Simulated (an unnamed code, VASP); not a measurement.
**One calculation of TiAl3, two programs**

File INCAR:

```
SYSTEM = TiAl3
PREC = Accurate ; ENCUT = 520
EDIFF = 1E-6 ; ISMEAR = 0
SIGMA = 0.15 ; LREAL = .FALSE.
LASPH = .TRUE. ; NELM = 80
ALGO = Fast ; ISIF = 2
LWAVE = .FALSE. ; LCHARG = .FALSE.
GGA = PS ; NBANDS = 31
```

The input KPOINTS:

```
Automatic mesh
0
G
  10 8 8
  0 0 0
```

Contents of POSCAR:

```
TiAl3
1.0
   -3.9479576782      0.0000000000      0.0000000000
    0.0000000000      3.9479576782      3.9479576782
    0.0000000000      3.9479576782     -3.9479576782
Ti Al
2 6
Direct
    0.0000000000     -0.0169708000     -0.0169708000
    0.0000000000      0.5169708000      0.5169708000
    0.5000000000      0.7268234598      0.7731765402
    0.5000000000      0.2731765402      0.2268234598
    0.5000000000      0.7268234598      0.2268234598
    0.5000000000      0.2731765402      0.7731765402
    1.0000000000      0.4885024707      0.0114975293
    1.0000000000      0.0114975293      0.4885024707
```

Input for the unnamed code:

```yaml
crystal:
  lattice:
    - [-3.9479576782, 0.0, 0.0]
    - [0.0, 3.9479576782, 3.9479576782]
    - [0.0, 3.9479576782, -3.9479576782]
  atoms:
    - { symbol: Ti, position: [0.0, -0.0169708, -0.0169708] }
    - { symbol: Ti, position: [0.0, 0.5169708, 0.5169708] }
    - { symbol: Al, position: [0.5, 0.7268234598, 0.7731765402] }
    - { symbol: Al, position: [0.5, 0.2731765402, 0.2268234598] }
    - { symbol: Al, position: [0.5, 0.7268234598, 0.2268234598] }
    - { symbol: Al, position: [0.5, 0.2731765402, 0.7731765402] }
    - { symbol: Al, position: [1.0, 0.4885024707, 0.0114975293] }
    - { symbol: Al, position: [1.0, 0.0114975293, 0.4885024707] }
basis:
  ecutwfc: 520.0
kpoints:
  mp_grid: { grid: [10, 8, 8] }
hamiltonian:
  xc: pbesol
  pseudopotentials: { kind: paw, paw: { folder: soft_1 } }
scf:
  occupations: { method: gaussian, width: 0.15 }
output:
  forces: true
  stress: true
  eigenvalues: true
```

Change from the starting cell: mode 4 frozen in at -0.134 Å and mode 18 at -0.183 Å (largest displacements).

Alike in both runs: task single point; functional PBEsol; k mesh 10 × 8 × 8; occupations gaussian, width 0.15 eV; no spin polarisation.

|  | VASP | unnamed code |
| --- | --- | --- |
| version | VASP 6.6.1 | unnamed code |
| potentials or method | VASP PAW PBE potentials, release 64 (Ti_sv, Al) | scalar-relativistic, plane waves, PAW |
| plane-wave cutoff (eV) | 520 | 520 |
| valence electrons in the cell | 42 | 42 |

|  | VASP | unnamed code | unnamed code less VASP |
| --- | --- | --- | --- |
| gap on the k mesh at the Fermi level (eV) | none | none | - |
| pressure (GPa) | 2.9 | 2.8 | -0.14 |
| traceless stress, the component that is largest in VASP (GPa) | 1.37 | 1.36 | -0.001 |
| rms of the force components (eV/Å) | 0.773 | 0.768 | -0.0050 |

VASP's potentials were made for PBE, not for PBEsol, and the unnamed code warns of the same on its side. Atom by atom the forces differ by 0.005 eV/Å (rms over components). A gap of «none» marks a metal or a gap that the smearing closes. With one functional, cell and mesh, what is left measures potentials, basis and numerics.

Cost of the runs:

- unnamed code: 16 s of wall time on 4 threads of an Arm Neoverse V1, started by `dft run input.yaml --threads 4 --pin off --max-ram 8192MiB --backend cpu --events-out ev --progress --plain --runs-dir out`.

Each time is that of a single run on a shared host, so it is rough. A time includes anything else that the run computed. The unnamed code was a development build. These times show the scale of the cost.
